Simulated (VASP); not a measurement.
Al7Ga25As32, 64 atoms in the cell. The typed cell holds 64 atoms: a = 11.323 Å, b = 11.323 Å, c = 11.323 Å, α = 90.00°, β = 90.00°, γ = 90.00°. 

* Program: VASP 6.6.1
* Task: single point
* Functional: PBE
* Potentials or basis: VASP PAW PBE potentials, release 64 (Ga_d, Al, As)
* Cutoff: 520 eV
* k mesh: 1 × 1 × 1
* Occupations: fermi-dirac, width 0.05 eV
* Spin: no spin polarisation
* Dipole correction: no
* Further INCAR settings: LREAL = Auto; ALGO = Normal; EDIFF = 1e-07; NBANDS = 291

Potentials or basis: VASP PAW PBE potentials, release 64 (Ga_d, Al, As).

Command:

```console
$ cat potpaw_PBE.64/Ga_d/POTCAR potpaw_PBE.64/Al/POTCAR potpaw_PBE.64/As/POTCAR > POTCAR
$ mpirun -np 1 vasp_gam > vasp.out
```

Hardware: 1 × NVIDIA H100 80GB with 1 thread of Intel(R) Xeon(R) Platinum 8481C CPU @ 2.70GHz (Sapphire Rapids), with other jobs on the host.

How long does it take, and how much memory?

Run time: 2.1 min on 1 × NVIDIA H100 80GB with 1 thread of Intel(R) Xeon(R) Platinum 8481C CPU @ 2.70GHz (Sapphire Rapids) (shared host), peak memory 1.8 GiB. Counts: scf iterations 20, k points 1.
